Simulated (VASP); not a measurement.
# AlGa3N4 (P-43m) in VASP: notebook, part 2 of 2

VASP 6.6.1. The steps go on from the part before.

## 4. Single point, r2SCAN

This run uses another cell than the first one, of 11.18 Å³/atom.

The input, POSCAR:

```
AlGa3N4
1.0
    4.4716853600      0.0000000000      0.0000000000
    0.0000000000      4.4716853600      0.0000000000
    0.0000000000      0.0000000000      4.4716853600
Al Ga N
1 3 4
Direct
    0.0000000000      0.0000000000      0.0000000000
    0.5000000000      0.5000000000      0.0000000000
    0.5000000000      0.0000000000      0.5000000000
    0.0000000000      0.5000000000      0.5000000000
    0.7553433513      0.7553433513      0.2446566487
    0.7553433513      0.2446566487      0.7553433513
    0.2446566487      0.7553433513      0.7553433513
    0.2446566487      0.2446566487      0.2446566487
```

The input, INCAR.step1:

```
  PREC = Accurate
  ENCUT = 1460
  ISMEAR = 0
  SIGMA = 0.02
  LREAL = False
  LASPH = True
  NELM = 120
  NBANDS = 41
  GGA = PE
  ALGO = Normal
  EDIFF = 1E-5
  LWAVE = True
  LCHARG = False
  GGA_COMPAT = False
```

The input, INCAR.step2:

```
  PREC = Accurate
  ENCUT = 1460
  EDIFF = 1E-6
  ISMEAR = 0
  SIGMA = 0.02
  LREAL = False
  LASPH = True
  NELM = 120
  ALGO = Normal
  ISIF = 2
  LWAVE = False
  LCHARG = False
  METAGGA = R2SCAN
  LMIXTAU = True
  NBANDS = 41
  ISTART = 1
  GGA_COMPAT = False
```

The input, KPOINTS:

```
Automatic mesh
0
Gamma
  6 6 6
```

Potentials or basis: VASP PAW PBE potentials, release 64 (Al, Ga_d, N_h).

Started as:

```
cat potpaw_PBE.64/Al/POTCAR potpaw_PBE.64/Ga_d/POTCAR potpaw_PBE.64/N_h/POTCAR > POTCAR
cp INCAR.step1 INCAR
mpirun -np 1 vasp_std > vasp.out
cp INCAR.step2 INCAR
mpirun -np 1 vasp_std > vasp.out
```

OUTCAR:

```text
PREC = Accurate
   ENCUT = 1460
   EDIFF = 1E-6
   ISMEAR = 0
   LREAL = False
   LASPH = True
   NELM = 120
   ISIF = 2
   METAGGA = R2SCAN
   ISTART = 1

 ion  position               nearest neighbor table
   1  0.000  0.000  0.000-   5 1.89   6 1.89   7 1.89   8 1.89
   2  0.500  0.500  0.000-   5 1.95   6 1.95   7 1.95   8 1.95
   3  0.500  0.000  0.500-   5 1.95   6 1.95   7 1.95   8 1.95
   4  0.000  0.500  0.500-   5 1.95   6 1.95   7 1.95   8 1.95
[... 1089 lines left out ...]
  Total       -0.1071579     -0.1071579     -0.1071579      0.0000000      0.0000000     -0.0000000
  in kB       -1.9200884     -1.9200884     -1.9200884      0.0000000      0.0000000     -0.0000000
  external PRESSURE =      -1.9200884 kB  Pullay stress =       0.0000000 kB

 VOLUME and BASIS-vectors are now :
 -----------------------------------------------------------------------------
  energy-cutoff  :     1460.00
  volume of cell :       89.42
      direct lattice vectors                 reciprocal lattice vectors
     4.471685360  0.000000000  0.000000000     0.223629330  0.000000000  0.000000000
     0.000000000  4.471685360  0.000000000     0.000000000  0.223629330  0.000000000
     0.000000000  0.000000000  4.471685360     0.000000000  0.000000000  0.223629330

 POSITION                                       TOTAL-FORCE (eV/Angst)
 -----------------------------------------------------------------------------------
      0.00000      0.00000      0.00000         0.000000      0.000000      0.000000
      2.23584      2.23584      0.00000        -0.000000      0.000000      0.000000
      2.23584      0.00000      2.23584        -0.000000      0.000000      0.000000
      0.00000      2.23584      2.23584         0.000000      0.000000      0.000000
      3.37766      3.37766      1.09403         0.047278      0.047278     -0.047278
      3.37766      1.09403      3.37766         0.047278     -0.047278      0.047278
      1.09403      3.37766      3.37766        -0.047278      0.047278      0.047278
      1.09403      1.09403      1.09403        -0.047278     -0.047278     -0.047278
 -----------------------------------------------------------------------------------
    total drift:                               -0.000000     -0.000000      0.000000

  FREE ENERGIE OF THE ION-ELECTRON SYSTEM (eV)
  ---------------------------------------------------
  free  energy   TOTEN  =       -84.8747977839 eV

  energy  without entropy=      -84.8747977839  energy(sigma->0) =      -84.87479778
```

OUTCAR.step1:

```text
PREC = Accurate
   ENCUT = 1460
   ISMEAR = 0
   LREAL = False
   LASPH = True
[... 1117 lines left out ...]
      3.37766      3.37766      1.09403         0.053548      0.053548     -0.053548
      3.37766      1.09403      3.37766         0.053548     -0.053548      0.053548
      1.09403      3.37766      3.37766        -0.053548      0.053548      0.053548
      1.09403      1.09403      1.09403        -0.053548     -0.053548     -0.053548
 -----------------------------------------------------------------------------------
    total drift:                               -0.000000     -0.000000     -0.000000

  FREE ENERGIE OF THE ION-ELECTRON SYSTEM (eV)
  ---------------------------------------------------
  free  energy   TOTEN  =       -51.2902616584 eV

  energy  without entropy=      -51.2902616584  energy(sigma->0) =      -51.29026166
```

OSZICAR.step1:

```text
N       E                     dE             d eps       ncg     rms          rms(c)
DAV:   1     0.963734455777E+03    0.96373E+03   -0.51411E+04  1866   0.484E+03
DAV:   2     0.166192001608E+03   -0.79754E+03   -0.74811E+03  1672   0.108E+03
DAV:   3    -0.328230057226E+02   -0.19902E+03   -0.18631E+03  1953   0.309E+02
DAV:   4    -0.586003462715E+02   -0.25777E+02   -0.25300E+02  2198   0.955E+01
DAV:   5    -0.597871150461E+02   -0.11868E+01   -0.11823E+01  2156   0.202E+01    0.157E+01
DAV:   6    -0.510305686130E+02    0.87565E+01   -0.24906E+01  3154   0.575E+01    0.412E+00
DAV:   7    -0.513179301183E+02   -0.28736E+00   -0.41804E+00  1931   0.109E+01    0.296E+00
DAV:   8    -0.513225517800E+02   -0.46217E-02   -0.46728E-01  2585   0.784E+00    0.106E+00
DAV:   9    -0.512891494706E+02    0.33402E-01   -0.14645E-01  2743   0.512E+00    0.215E-01
DAV:  10    -0.512901089830E+02   -0.95951E-03   -0.25112E-02  2190   0.851E-01    0.143E-01
DAV:  11    -0.512902805497E+02   -0.17157E-03   -0.17027E-03  2135   0.299E-01    0.536E-02
DAV:  12    -0.512902560677E+02    0.24482E-04   -0.35441E-04  2517   0.143E-01    0.141E-02
DAV:  13    -0.512902616584E+02   -0.55907E-05   -0.45160E-05  1918   0.480E-02
   1 F= -.51290262E+02 E0= -.51290262E+02  d E =-.346707E-17
```

Wall time 12 min (1 thread of Intel Xeon 6975P-C (Granite Rapids), shared host); peak memory 0.64 GiB.

What came out:

| Property | Result |
| --- | --- |
| Free energy | -84.8748 eV |
| Pressure | -0.2 GPa |
| Largest force | 0.082 eV/Å |
| Band gap on the k mesh | 2.78 eV |

Forces on the atoms (eV/Å):
```
Al   0.000  0.000  0.000
Ga   0.000  0.000  0.000
Ga   0.000  0.000  0.000
Ga   0.000  0.000  0.000
N    0.047  0.047 -0.047
N    0.047 -0.047  0.047
N   -0.047  0.047  0.047
N   -0.047 -0.047 -0.047
```

Levels at points of the mesh, in eV from the valence-band top:
```
           k point  band 29  band 30  band 31  band 32  band 33  band 34
(0.00, 0.00, 0.00)     0.00     0.00     0.00     2.78     3.92     3.92
(0.50, 0.00, 0.00)    -1.52    -1.20    -1.20     5.43     5.53     6.78
(0.50, 0.50, 0.00)    -0.98    -0.98    -0.61     7.28     7.47     7.47
(0.50, 0.50, 0.50)    -0.68    -0.68    -0.68     5.54     5.54     5.54
```

Caveat: the PAW data sets were made with another functional, which shifts forces and pressure a little.

## 5. The runs side by side

```tsv
cell	gap on the mesh (eV)	pressure (GPa)	largest force (eV/Å)
a = 4.458 Å, 8 atoms	2.85	1.7	0.08
a = 4.437 Å, 8 atoms	2.96	4.7	0.09
a = 4.472 Å, 8 atoms	2.78	-0.2	0.08
```

Alike in all rows: task single point; level r2SCAN; potentials or basis VASP PAW PBE potentials, release 64 (Al, Ga_d, N_h); no spin polarisation; k mesh 6 × 6 × 6; cutoff (eV) 1460; smearing gaussian 0.02 eV.

Caveats: the PAW data sets were made with another functional, which shifts forces and pressure a little; the cell stands under pressure (at least some runs).

Absolute energies hang on the potentials; compare differences alone.
